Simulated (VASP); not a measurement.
Here is a VASP 6.6.1 calculation.

INCAR

```
SYSTEM = Ho2Sb2N
  ALGO = Normal
  EDIFF = 1E-6
  ENCUT = 600
  GGA = PE
  GGA_COMPAT = .FALSE.
  ISIF = 2
  ISMEAR = 0
  LASPH = .TRUE.
  LCHARG = .FALSE.
  LMAXMIX = 6
  LREAL = .FALSE.
  LWAVE = .FALSE.
  NBANDS = 24
  NELM = 200
  PREC = Accurate
  SIGMA = 0.2
```

Contents of KPOINTS:

```
k-points
0
G
  4 4 3
  0 0 0
```

The input POSCAR:

```
Ho2Sb2N
1.0
    4.2559946566     -0.0000000028      0.0000000000
   -2.1279973259      3.6857994924      0.0000000000
    0.0000000000      0.0000000000      8.2228658682
Ho Sb N
2 2 1
Direct
    0.6666666667      0.3333333333      0.7317219091
    0.6666666667      0.3333333333      0.2682780909
    0.0000000000      0.0000000000      0.0000000000
    0.0000000000      0.0000000000      0.5000000000
    0.6666666667      0.3333333333      0.0000000000
```

Potentials or basis: VASP PAW PBE potentials, release 64 (Ho_3, Sb, N), 4f in core.

Run with:

```bash
$ cat potpaw_PBE.64/Ho_3/POTCAR potpaw_PBE.64/Sb/POTCAR potpaw_PBE.64/N/POTCAR > POTCAR
$ mpirun -np 1 vasp_std > vasp.out
```

Question: Estimate the band gap on the k mesh.

Answer: Zero (an odd number of electrons rules out a gap without spin polarisation).

Question: Estimate the largest force.

Answer: 0.030 eV/Å.

Question: Predict the pressure.

Answer: 0.9 GPa.

Forces in eV/Å, atoms in the order of the input:
```
Ho   0.000  0.000 -0.030
Ho   0.000  0.000  0.030
Sb   0.000  0.000  0.000
Sb   0.000  0.000  0.000
N    0.000  0.000  0.000
```

Caveat: the k points lie up to 0.43 Å⁻¹ apart, too coarse for converged energies and pressures of a metal; spin-orbit coupling is left out, which moves the levels of the heavy elements; the 4f electrons are frozen in the core, so they carry no moment and show no levels; the run has no spin polarisation. With open d or f shells a metallic result of PBE can be an artefact of self-interaction; +U or a hybrid may open a gap.

Cost: the PBE single point behind this (5 atoms in its input) needed 54 s of wall time on one MPI rank of Intel Xeon Platinum 8488C (Sapphire Rapids). The host was shared with other jobs, which can slow a run.
